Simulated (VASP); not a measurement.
# K16H (a cell with a defect) in VASP: single point with PBE

Aim: the single point of K16H (a cell with a defect) with PBE.

All numbers are computed with VASP 6.6.1; they aren't measurements. Logs are shortened: lines on timing, memory, paths and dates and some standing lists are left out, and cuts for length are marked.

### Step 1. The cell of the first run

The cell holds a defect, 17 atoms: a = 10.460 Å, b = 10.460 Å, c = 10.460 Å, α = 90.00°, β = 90.00°, γ = 90.00°.

### Step 2. Single point, PBE

Contents of INCAR:

```
SYSTEM = K16H
  PREC = Accurate
  ENCUT = 520
  EDIFF = 1E-6
  ISMEAR = -1
  SIGMA = 0.15
  LREAL = Auto
  LASPH = .TRUE.
  NELM = 80
  ALGO = Normal
  ISIF = 2
  LWAVE = .FALSE.
  LCHARG = .FALSE.
  GGA = PE
  NBANDS = 86
```

Contents of KPOINTS:

```
Automatic mesh
0
G
  2 2 2
  0 0 0
```

Contents of POSCAR:

```
K16H
1.0
   10.4600000000      0.0000000000      0.0000000000
    0.0000000000     10.4600000000      0.0000000000
    0.0000000000      0.0000000000     10.4600000000
K H
16 1
Direct
    0.0000651052     -0.0064478967      0.0059312620
    0.5000703633     -0.0122301147      0.0016257170
    0.0000677820      0.5035245698     -0.0112115679
   -0.0000020076      0.0411622371      0.5137423518
    0.2536361377      0.2566992352      0.2327908222
    0.5000633843      0.5148314532     -0.0085209369
    0.5000434034      0.0080353728      0.4904861377
    0.7464967495      0.2567086042      0.2327879541
   -0.0000012428      0.4675350860      0.5197892925
    0.2373303059      0.7452105163      0.2641854685
    0.2387875717      0.2465274379      0.7538522945
    0.5000363289      0.4940717973      0.5012601338
    0.7627785851      0.7452045889      0.2641837476
    0.7614620459      0.2465381453      0.7537256214
    0.2458199809      0.7566779159      0.7376988528
    0.7542985660      0.7566749522      0.7376924474
    0.0000886233      0.2549739006      0.6623747610
```

Potentials or basis: VASP PAW PBE potentials, release 64 (K_sv, H).

Started as:

```console
$ cat potpaw_PBE.64/K_sv/POTCAR potpaw_PBE.64/H/POTCAR > POTCAR
$ mpirun -np 1 vasp_std > vasp.out
```

OUTCAR:

```text
SYSTEM = K16H
   PREC = Accurate
   ENCUT = 520
   EDIFF = 1E-6
   ISMEAR = -1
   LREAL = Auto
   LASPH = .TRUE.
   NELM = 80
   ISIF = 2
   GGA = PE

 ion  position               nearest neighbor table
   1  0.000  0.994  0.006-
   2  0.500  0.988  0.002-
   3  0.000  0.504  0.989-
   4  1.000  0.041  0.514-
   5  0.254  0.257  0.233-
   6  0.500  0.515  0.991-
[... 9 lines left out ...]
  16  0.754  0.757  0.738-
  17  0.000  0.255  0.662-

  LATTYP: Found a simple cubic cell.
 ALAT       =    10.4600000000

  Lattice vectors:

 A1 = (  10.4600000000,   0.0000000000,   0.0000000000)
 A2 = (   0.0000000000,  10.4600000000,   0.0000000000)
 A3 = (   0.0000000000,   0.0000000000,  10.4600000000)

Analysis of symmetry for initial positions (statically):
=====================================================================
 Subroutine PRICEL returns:
 Original cell was already a primitive cell.

 Routine SETGRP: Setting up the symmetry group for a
 simple cubic supercell.

 Subroutine GETGRP returns: Found  1 space group operations
 (whereof  1 operations were pure point group operations)
 out of a pool of 48 trial point group operations.

The static configuration has the point symmetry C_1 .

Analysis of symmetry for dynamics (positions and initial velocities):
=====================================================================
 Subroutine PRICEL returns:
 Original cell was already a primitive cell.

 Routine SETGRP: Setting up the symmetry group for a
 simple cubic supercell.

 Subroutine GETGRP returns: Found  1 space group operations
 (whereof  1 operations were pure point group operations)
 out of a pool of 48 trial point group operations.

The dynamic configuration has the point symmetry C_1 .

 Subroutine INISYM returns: Found  1 space group operations
 (whereof  1 operations are pure point group operations),
 and found     1 'primitive' translations

----------------------------------------------------------------------------------------

                                     Primitive cell

  volume of cell :    1144.4453

  direct lattice vectors                    reciprocal lattice vectors
    10.460000000  0.000000000  0.000000000     0.095602294  0.000000000  0.000000000
     0.000000000 10.460000000  0.000000000     0.000000000  0.095602294  0.000000000
     0.000000000  0.000000000 10.460000000     0.000000000  0.000000000  0.095602294

  length of vectors
    10.460000000 10.460000000 10.460000000     0.095602294  0.095602294  0.095602294

  position of ions in fractional coordinates (direct lattice)
     0.000065105  0.993552103  0.005931262
     0.500070363  0.987769885  0.001625717
     0.000067782  0.503524570  0.988788432
     0.999997992  0.041162237  0.513742352
     0.253636138  0.256699235  0.232790822
     0.500063384  0.514831453  0.991479063
[... 9 lines left out ...]
     0.754298566  0.756674952  0.737692447
     0.000088623  0.254973901  0.662374761

  ion indices of the primitive-cell ions
   primitive index   ion index
                 1           1
                 2           2
                 3           3
                 4           4
                 5           5
                 6           6
[... 9 lines left out ...]
                16          16
                17          17

----------------------------------------------------------------------------------------

 KPOINTS: Automatic mesh

Automatic generation of k-mesh.
 Grid dimensions read from file:
 generate k-points for:    2    2    2

 Generating k-lattice:

  Cartesian coordinates                     Fractional coordinates (reciprocal lattice)
     0.047801147  0.000000000  0.000000000     0.500000000  0.000000000  0.000000000
     0.000000000  0.047801147  0.000000000     0.000000000  0.500000000  0.000000000
     0.000000000  0.000000000  0.047801147     0.000000000  0.000000000  0.500000000

  Length of vectors
     0.047801147  0.047801147  0.047801147

  Shift w.r.t. Gamma in fractional coordinates (k-lattice)
     0.000000000  0.000000000  0.000000000

 Subroutine IBZKPT returns following result:
 ===========================================

 Found      8 irreducible k-points:

 Following reciprocal coordinates:
            Coordinates               Weight
  0.000000  0.000000  0.000000      1.000000
  0.500000  0.000000  0.000000      1.000000
  0.000000  0.500000  0.000000      1.000000
  0.000000  0.000000  0.500000      1.000000
  0.500000  0.500000  0.000000      1.000000
  0.000000  0.500000  0.500000      1.000000
  0.500000  0.000000  0.500000      1.000000
  0.500000  0.500000  0.500000      1.000000
   k-points           NKPTS =      8   k-points in BZ     NKDIM =      8   number of bands    NBANDS=     86
   number of dos      NEDOS =    301   number of ions     NIONS =     17
   total plane-waves  NPLWV = 512000
   dimension x,y,z NGX =    80 NGY =   80 NGZ =   80
   dimension x,y,z NGXF=   160 NGYF=  160 NGZF=  160
   ions per type =              16   1
   NGX,Y,Z   is equivalent  to a cutoff of  12.71, 12.71, 12.71 a.u.
   NGXF,Y,Z  is equivalent  to a cutoff of  25.43, 25.43, 25.43 a.u.
 SYSTEM =  K16H
   PREC   = accura    normal or accurate (medium, high low for compatibility)
   ISTART =      0    job   : 0-new  1-cont  2-samecut
   ICHARG =      2    charge: 1-file 2-atom 10-const
   ISPIN  =      1    spin polarized calculation?
   LNONCOLLINEAR =      F non collinear calculations
   LSORBIT =      F    spin-orbit coupling
   LASPH  =      T    aspherical Exc in radial PAW
   ENCUT  =  520.0 eV  38.22 Ry    6.18 a.u.  19.45 19.45 19.45*2*pi/ulx,y,z
   NELM   =     80;   NELMIN=  2; NELMDL= -5     # of ELM steps
   EDIFF  = 0.1E-05   stopping-criterion for ELM
   LREAL  =      T    real-space projection
   EDIFFG = 0.1E-04   stopping-criterion for IOM
   NSW    =      0    number of steps for IOM
   IBRION =     -1    ionic relax: 0-MD 1-quasi-New 2-CG
   NFREE  =      0    steps in history (QN), initial steepest desc. (CG)
   ISIF   =      2    stress and relaxation
   ISYM   =      2    0-nonsym 1-usesym 2-fastsym
   POTIM  = 0.5000    time-step for ionic-motion
   TEBEG  =    0.0;   TEEND  =   0.0 temperature during run
   PSTRESS=    0.0 pullay stress
   NELECT =     145.0000    total number of electrons
   NUPDOWN=      -1.0000    fix difference up-down
   EMIN   =  10.00;   EMAX   =-10.00  energy-range for DOS
   EFERMI =   0.00;   METHOD = LEGACY
   ISMEAR =    -1;   SIGMA  =   0.15  broadening in eV -4-tet -1-fermi 0-gaus
   EFERMI_NEDOS =   21; number of points for ismear=-14 and -15
   IALGO  =     38    algorithm
   IMIX   =      4    mixing-type and parameters
     AMIX     =   0.40;   BMIX     =  1.00
     AMIX_MAG =   1.60;   BMIX_MAG =  1.00
  volume/ion in A,a.u.               =      67.32       454.30
  Fermi-wavevector in a.u.,A,eV,Ry     =   0.822241  1.553810  9.198631  0.676080
  Thomas-Fermi vector in A             =   1.933541
   LORBIT       =      0    0 simple, 1 ext, 2 COOP (PROOUT), +10 PAW based schemes
   GGA     = PE    functional components
   LHFCALC =     F    Hartree Fock is set to
   AEXX    =    0.0000 exact exchange contribution
   IVDW    =     0    specifies the selected vdW correction
   LEPSILON=     F    determine dielectric tensor
   LRPA    =     F    only Hartree local field effects (RPA)
 non-spin polarized calculation
  energy-cutoff  :      520.00
  volume of cell :     1144.45
 maximum number of plane-waves:     31031
 NGX is ok and might be reduce to    80
   NGX = 39   NGY = 39   NGZ = 39

 number of electron     144.9999995 magnetization

 Free energy of the ion-electron system (eV)
  ---------------------------------------------------
  ext. energy  EPLUGINS =         0.00000000
  ---------------------------------------------------
  free energy    TOTEN  =       -20.48074363 eV

  energy without entropy =      -19.45492822  energy(sigma->0) =      -19.96783593

 E-fermi :  -0.1343     XC(G=0):  -5.7205

 val. band max:       -0.3271351571   @ k =   0.5000   0.5000   0.5000
 cond. band min:      -0.1087897386   @ k =   0.0000   0.5000   0.5000
 fundamental gap:      0.2183454186
 Fermi energy:        -0.1343179170

 k-point     1 :       0.0000    0.0000    0.0000
  band No.  band energies     occupation
      1     -32.2298      2.00000
      2     -32.2211      2.00000
      3     -32.1894      2.00000
      4     -32.1889      2.00000
      5     -32.1849      2.00000
      6     -32.1844      2.00000
[... 76 lines left out ...]
     83       0.6663      0.00957
     84       1.0914      0.00056

 k-point     2 :       0.5000    0.0000    0.0000
  band No.  band energies     occupation
      1     -32.2298      2.00000
      2     -32.2211      2.00000
      3     -32.1892      2.00000
      4     -32.1891      2.00000
      5     -32.1848      2.00000
      6     -32.1845      2.00000
[... 511 lines left out ...]
     83       1.1137      0.00049
     84       1.1490      0.00039

 k-point     8 :       0.5000    0.5000    0.5000
  band No.  band energies     occupation
      1     -32.2298      2.00000
      2     -32.2211      2.00000
      3     -32.1892      2.00000
      4     -32.1891      2.00000
      5     -32.1848      2.00000
      6     -32.1845      2.00000
[... 76 lines left out ...]
     83       1.2444      0.00020
     84       1.2473      0.00020
 [bands above 84 left out]

------------------------ aborting loop because EDIFF is reached ----------------------------------------

  FORCE on cell =-STRESS in cart. coord.  units (eV):
  Direction    XX          YY          ZZ          XY          YZ          ZX
  --------------------------------------------------------------------------------------
  -------------------------------------------------------------------------------------
  Total        0.5551132      0.8165902      0.8660287      0.0012683     -0.0982899      0.0004605
  in kB        0.7771361      1.1431933      1.2124053      0.0017756     -0.1376019      0.0006447
  external PRESSURE =       1.0442449 kB  Pullay stress =       0.0000000 kB

 VOLUME and BASIS-vectors are now :
 -----------------------------------------------------------------------------
  energy-cutoff  :      520.00
  volume of cell :     1144.45
      direct lattice vectors                 reciprocal lattice vectors
    10.460000000  0.000000000  0.000000000     0.095602294  0.000000000  0.000000000
     0.000000000 10.460000000  0.000000000     0.000000000  0.095602294  0.000000000
     0.000000000  0.000000000 10.460000000     0.000000000  0.000000000  0.095602294

 POSITION                                       TOTAL-FORCE (eV/Angst)
 -----------------------------------------------------------------------------------
      0.00068     10.39256      0.06204         0.000411     -0.004824      0.008410
      5.23074     10.33207      0.01700        -0.000956      0.000703     -0.013201
      0.00071      5.26687     10.34273        -0.000312      0.013281      0.024705
     10.45998      0.43056      5.37374         0.000654     -0.010656     -0.009015
      2.65303      2.68507      2.43499         0.004679     -0.001006      0.002609
      5.23066      5.38514     10.37087         0.000751     -0.004083     -0.004056
[... 9 lines left out ...]
      7.88996      7.91482      7.71626         0.002092     -0.003977      0.000087
      0.00093      2.66703      6.92844         0.000595     -0.017035     -0.028607
 -----------------------------------------------------------------------------------
    total drift:                               -0.002178      0.000962     -0.026744

  FREE ENERGIE OF THE ION-ELECTRON SYSTEM (eV)
  ---------------------------------------------------
  free  energy   TOTEN  =       -20.4807436287 eV

  energy  without entropy=      -19.4549282243  energy(sigma->0) =      -19.96783593
```

It took 13 min on 1 thread of Intel Xeon Platinum 8488C (Sapphire Rapids), shared host; peak memory 1.2 GiB.

Results:

```yaml
Free_energy: -20.4807 eV
Pressure: 0.1 GPa
Largest_force: 0.033 eV/Å
Band_gap_on_the_k_mesh: zero (an odd number of electrons rules out a gap without spin polarisation)
```

Forces in eV/Å, atoms in the order of the input:
```
K    0.000 -0.005  0.008
K   -0.001  0.001 -0.013
K    0.000  0.013  0.025
K    0.001 -0.011 -0.009
K    0.005 -0.001  0.003
K    0.001 -0.004 -0.004
K    0.000  0.005  0.008
K   -0.005 -0.001  0.001
K    0.001  0.006 -0.013
K    0.009  0.007  0.006
K   -0.001  0.006  0.002
K    0.001 -0.004  0.006
K   -0.010  0.007  0.005
K    0.000  0.006  0.003
K   -0.004 -0.003  0.001
K    0.002 -0.004  0.000
H    0.001 -0.017 -0.029
```

The gap in the log of VASP goes by the Fermi energy; the results here count the filled bands.